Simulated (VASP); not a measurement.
# Ti3H2 (Pm-3m) in VASP: notebook

Ti3H2 is run at these levels: PBE; tasks: relaxation of cell and atoms.

Everything below comes from runs of VASP 6.6.1. Logs are shortened: lines on timing, memory, paths and dates and some standing lists are left out, and cuts for length are marked.

## Step 1: The cell of the first run

Symmetry: Pm-3m, No. 221, cubic system. The conventional cell has a = 4.125 Å, b = 4.125 Å, c = 4.125 Å, α = 90.00°, β = 90.00°, γ = 90.00°. Ti (site symmetry 4/mmm) has 2 H at 2.06 Å within 2.7 Å. Within 2.7 Å of H (site symmetry m-3m) lie 6 Ti at 2.06 Å. H (site symmetry m-3m) has 12 Ti at 2.92 Å and 8 H at 3.57 Å within 3.8 Å.

The cell was generated, and may not be a known phase.

## Step 2: Relaxation of cell and atoms, PBE

INCAR reads:

```
SYSTEM = Ti3H2
PREC     = Accurate       ! precision mode
ENCUT    = 500            ! plane-wave cutoff, eV
EDIFF    = 1E-7           ! SCF threshold, eV
ISMEAR   = 0              ! smearing method
SIGMA    = 0.2            ! smearing width, eV
LREAL    = .FALSE.        ! projectors in reciprocal space
LASPH    = .TRUE.         ! aspherical terms in the spheres
NELM     = 120            ! most SCF steps
ALGO     = Normal         ! electronic algorithm
ISIF     = 3              ! what is computed and relaxed
LWAVE    = .FALSE.        ! write WAVECAR
LCHARG   = .FALSE.        ! write CHGCAR
GGA      = PE             ! functional
IBRION   = 2              ! ionic algorithm
NSW      = 36             ! ionic steps
EDIFFG   = -0.08          ! ionic threshold
GGA_COMPAT= .FALSE.      
NELMIN   = 4
```

KPOINTS reads:

```
Automatic mesh
0
G
  4 4 4
  0 0 0
```

POSCAR reads:

```
Ti3H2
1.0
    4.1253492100      0.0000000000      0.0000000000
    0.0000000000      4.1253492100      0.0000000000
    0.0000000000      0.0000000000      4.1253492100
Ti H
3 2
Direct
    0.5000000000      0.0000000000      0.0000000000
    0.0000000000      0.5000000000      0.0000000000
    0.0000000000      0.0000000000      0.5000000000
    0.0000000000      0.0000000000      0.0000000000
    0.5000000000      0.5000000000      0.5000000000
```

Potentials or basis: VASP PAW PBE potentials, release 64 (Ti_sv, H).

Run with:

```bash
cat potpaw_PBE.64/Ti_sv/POTCAR potpaw_PBE.64/H/POTCAR > POTCAR
mpirun -np 1 vasp_std > vasp.out
```

OUTCAR:

```text
SYSTEM = Ti3H2
   PREC = Accurate
   ENCUT = 500
   EDIFF = 1E-7
   ISMEAR = 0
   LREAL = .FALSE.
   LASPH = .TRUE.
   NELM = 120
   ISIF = 3
   GGA = PE
   IBRION = 2
   NSW = 36
   EDIFFG = -0.08
   NELMIN = 4

 ion  position               nearest neighbor table
   1  0.500  0.000  0.000-   2 2.92   3 2.92   3 2.92   2 2.92   2 2.92   3 2.92   3 2.92   2 2.92

   2  0.000  0.500  0.000-   1 2.92   3 2.92   3 2.92   1 2.92   3 2.92   3 2.92   1 2.92   1 2.92

   3  0.000  0.000  0.500-   1 2.92   2 2.92   1 2.92   2 2.92   2 2.92   2 2.92   1 2.92   1 2.92

   4  0.000  0.000  0.000-
   5  0.500  0.500  0.500-

  LATTYP: Found a simple cubic cell.
 ALAT       =     4.1253492100

  Lattice vectors:

 A1 = (   4.1253492100,   0.0000000000,   0.0000000000)
 A2 = (   0.0000000000,   4.1253492100,   0.0000000000)
 A3 = (   0.0000000000,   0.0000000000,   4.1253492100)

Analysis of symmetry for initial positions (statically):
=====================================================================
 Subroutine PRICEL returns:
 Original cell was already a primitive cell.

 Routine SETGRP: Setting up the symmetry group for a
 simple cubic supercell.

 Subroutine GETGRP returns: Found 48 space group operations
 (whereof 48 operations were pure point group operations)
 out of a pool of 48 trial point group operations.

The static configuration has the point symmetry O_h .

Analysis of symmetry for dynamics (positions and initial velocities):
=====================================================================
 Subroutine PRICEL returns:
 Original cell was already a primitive cell.

 Routine SETGRP: Setting up the symmetry group for a
 simple cubic supercell.

 Subroutine GETGRP returns: Found 48 space group operations
 (whereof 48 operations were pure point group operations)
 out of a pool of 48 trial point group operations.

The dynamic configuration has the point symmetry O_h .

 Subroutine INISYM returns: Found 48 space group operations
 (whereof 48 operations are pure point group operations),
 and found     1 'primitive' translations

----------------------------------------------------------------------------------------

                                     Primitive cell

  volume of cell :      70.2073

  direct lattice vectors                    reciprocal lattice vectors
     4.125349210  0.000000000  0.000000000     0.242403721  0.000000000  0.000000000
     0.000000000  4.125349210  0.000000000     0.000000000  0.242403721  0.000000000
     0.000000000  0.000000000  4.125349210     0.000000000  0.000000000  0.242403721

  length of vectors
     4.125349210  4.125349210  4.125349210     0.242403721  0.242403721  0.242403721

  position of ions in fractional coordinates (direct lattice)
     0.500000000  0.000000000  0.000000000
     0.000000000  0.500000000  0.000000000
     0.000000000  0.000000000  0.500000000
     0.000000000  0.000000000  0.000000000
     0.500000000  0.500000000  0.500000000

  ion indices of the primitive-cell ions
   primitive index   ion index
                 1           1
                 2           2
                 3           3
                 4           4
                 5           5

----------------------------------------------------------------------------------------

 KPOINTS: Automatic mesh

Automatic generation of k-mesh.
[... 52 lines left out ...]
   LREAL  =      F    real-space projection
   EDIFFG = -.8E-01   stopping-criterion for IOM
   NSW    =     36    number of steps for IOM
   IBRION =      2    ionic relax: 0-MD 1-quasi-New 2-CG
   NFREE  =      1    steps in history (QN), initial steepest desc. (CG)
   ISIF   =      3    stress and relaxation
   ISYM   =      2    0-nonsym 1-usesym 2-fastsym
   POTIM  = 0.5000    time-step for ionic-motion
   TEBEG  =    0.0;   TEEND  =   0.0 temperature during run
   PSTRESS=    0.0 pullay stress
   NELECT =      38.0000    total number of electrons
   NUPDOWN=      -1.0000    fix difference up-down
   EMIN   =  10.00;   EMAX   =-10.00  energy-range for DOS
   EFERMI =   0.00;   METHOD = LEGACY
   ISMEAR =     0;   SIGMA  =   0.20  broadening in eV -4-tet -1-fermi 0-gaus
   EFERMI_NEDOS =   21; number of points for ismear=-14 and -15
   IALGO  =     38    algorithm
   IMIX   =      4    mixing-type and parameters
     AMIX     =   0.40;   BMIX     =  1.00
     AMIX_MAG =   1.60;   BMIX_MAG =  1.00
  volume/ion in A,a.u.               =      14.04        94.76
  Fermi-wavevector in a.u.,A,eV,Ry     =   1.334162  2.521201 24.218219  1.779989
  Thomas-Fermi vector in A             =   2.462965
   LORBIT       =      0    0 simple, 1 ext, 2 COOP (PROOUT), +10 PAW based schemes
   GGA     = PE    functional components
   LHFCALC =     F    Hartree Fock is set to
   AEXX    =    0.0000 exact exchange contribution
   IVDW    =     0    specifies the selected vdW correction
   LEPSILON=     F    determine dielectric tensor
   LRPA    =     F    only Hartree local field effects (RPA)
 conjugate gradient relaxation of ions
 non-spin polarized calculation
 Gauss-broadening in eV      SIGMA  =   0.20
  energy-cutoff  :      500.00
  volume of cell :       70.21
 maximum number of plane-waves:      1803
   NGX = 15   NGY = 15   NGZ = 15

--------------------------------------- Ionic step        1  -------------------------------------------

 number of electron      38.0000029 magnetization

 Free energy of the ion-electron system (eV)
  ---------------------------------------------------
  ext. energy  EPLUGINS =         0.00000000
  ---------------------------------------------------
  free energy    TOTEN  =       -27.98901464 eV

  energy without entropy =      -27.86368931  energy(sigma->0) =      -27.92635198

------------------------ aborting loop because EDIFF is reached ----------------------------------------

  FORCE on cell =-STRESS in cart. coord.  units (eV):
  Direction    XX          YY          ZZ          XY          YZ          ZX
  --------------------------------------------------------------------------------------
  -------------------------------------------------------------------------------------
  Total       -4.8058295     -4.8058295     -4.8058295     -0.0000000     -0.0000000     -0.0000000
  in kB     -109.6722592   -109.6722592   -109.6722592     -0.0000000     -0.0000000     -0.0000000
  external PRESSURE =    -109.6722592 kB  Pullay stress =       0.0000000 kB

 VOLUME and BASIS-vectors are now :
 -----------------------------------------------------------------------------
  energy-cutoff  :      500.00
  volume of cell :       70.21
      direct lattice vectors                 reciprocal lattice vectors
     4.125349210  0.000000000  0.000000000     0.242403721  0.000000000  0.000000000
     0.000000000  4.125349210  0.000000000     0.000000000  0.242403721  0.000000000
     0.000000000  0.000000000  4.125349210     0.000000000  0.000000000  0.242403721

 POSITION                                       TOTAL-FORCE (eV/Angst)
 -----------------------------------------------------------------------------------
      2.06267      0.00000      0.00000         0.000000      0.000000      0.000000
      0.00000      2.06267      0.00000         0.000000      0.000000      0.000000
      0.00000      0.00000      2.06267         0.000000      0.000000      0.000000
      0.00000      0.00000      0.00000         0.000000      0.000000      0.000000
      2.06267      2.06267      2.06267         0.000000      0.000000      0.000000
 -----------------------------------------------------------------------------------
    total drift:                                0.000000     -0.000000      0.000000

  FREE ENERGIE OF THE ION-ELECTRON SYSTEM (eV)
  ---------------------------------------------------
  free  energy   TOTEN  =       -27.9890146364 eV

  energy  without entropy=      -27.8636893146  energy(sigma->0) =      -27.92635198

--------------------------------------- Ionic step        2  -------------------------------------------

 number of electron      37.9999985 magnetization

 Free energy of the ion-electron system (eV)
  ---------------------------------------------------
  ext. energy  EPLUGINS =         0.00000000
  ---------------------------------------------------
  free energy    TOTEN  =       -28.36148671 eV

  energy without entropy =      -28.26111682  energy(sigma->0) =      -28.31130177

 E-fermi :   7.3994     XC(G=0): -11.0855

 val. band max:        7.3903011874   @ k =   0.5000   0.0000   0.0000
 cond. band min:       7.4316590993   @ k =   0.5000   0.5000   0.2500
 fundamental gap:      0.0413579119
 Fermi energy:         7.3993943905

 k-point     1 :       0.0000    0.0000    0.0000
  band No.  band energies     occupation
      1     -49.3654      2.00000
      2     -49.1554      2.00000
      3     -49.1554      2.00000
      4     -25.8960      2.00000
      5     -25.8960      2.00000
      6     -25.8960      2.00000
[... 249 lines left out ...]
     22       8.7074      0.00000
     23       8.7074      0.00000

------------------------ aborting loop because EDIFF is reached ----------------------------------------

  FORCE on cell =-STRESS in cart. coord.  units (eV):
  Direction    XX          YY          ZZ          XY          YZ          ZX
  --------------------------------------------------------------------------------------
  -------------------------------------------------------------------------------------
  Total       -0.2388610     -0.2388610     -0.2388610     -0.0000000     -0.0000000      0.0000000
  in kB       -6.2854004     -6.2854004     -6.2854004     -0.0000000     -0.0000000      0.0000000
  external PRESSURE =      -6.2854004 kB  Pullay stress =       0.0000000 kB

 VOLUME and BASIS-vectors are now :
 -----------------------------------------------------------------------------
  energy-cutoff  :      500.00
  volume of cell :       60.89
      direct lattice vectors                 reciprocal lattice vectors
     3.934060092 -0.000000000 -0.000000000     0.254190322  0.000000000  0.000000000
    -0.000000000  3.934060092 -0.000000000     0.000000000  0.254190322  0.000000000
    -0.000000000 -0.000000000  3.934060092     0.000000000  0.000000000  0.254190322

 POSITION                                       TOTAL-FORCE (eV/Angst)
 -----------------------------------------------------------------------------------
      1.96703     -0.00000     -0.00000        -0.000000     -0.000000      0.000000
     -0.00000      1.96703     -0.00000        -0.000000     -0.000000      0.000000
     -0.00000     -0.00000      1.96703        -0.000000     -0.000000      0.000000
      0.00000      0.00000      0.00000        -0.000000      0.000000      0.000000
      1.96703      1.96703      1.96703         0.000000      0.000000      0.000000
 -----------------------------------------------------------------------------------
    total drift:                                0.000000     -0.000000      0.000000

  FREE ENERGIE OF THE ION-ELECTRON SYSTEM (eV)
  ---------------------------------------------------
  free  energy   TOTEN  =       -28.3614867095 eV

  energy  without entropy=      -28.2611168236  energy(sigma->0) =      -28.31130177

 reached required accuracy - stopping structural energy minimisation
```

Wall time 69 s (1 thread of Intel Xeon (Emerald Rapids), shared host); peak memory 0.17 GiB.

Results:

```
Free energy                           : -28.3615 eV
Relaxed volume                        : 12.18 Å³/atom
Relaxed cell                          : a = 3.934 Å, b = 3.934 Å, c = 3.934 Å, α = 90.00°, β = 90.00°, γ = 90.00°
Space group after relaxing (to 0.1 Å) : Pm-3m (No. 221)
Energy gained by relaxing             : 74.5 meV/atom
Ionic steps                           : 2
Pressure after relaxing               : -0.6 GPa
Band gap on the k mesh                : zero (bands 19 and 20 overlap by 0.87 eV)
```

The path:
```
step  energy change (eV)  largest force (eV/Å)  pressure (GPa)  volume (Å³)
   1              0.0000                0.0000          -10.97        70.21
   2             -0.3725                0.0000           -0.63        60.89
```

Final structure:
```xyz
5
Lattice="3.9341 0.0000 0.0000 0.0000 3.9341 0.0000 0.0000 0.0000 3.9341" Properties=species:S:1:pos:R:3 pbc="T T T"
Ti    1.9670    0.0000    0.0000
Ti    0.0000    1.9670    0.0000
Ti    0.0000    0.0000    1.9670
H     0.0000    0.0000    0.0000
H     1.9670    1.9670    1.9670
```

Caveat: the k points lie up to 0.40 Å⁻¹ apart in the final cell, too coarse for converged energies and pressures of a metal.

(Continued in part 2 of 2.)

The gap in the log of VASP goes by the Fermi energy; the results here count the filled bands.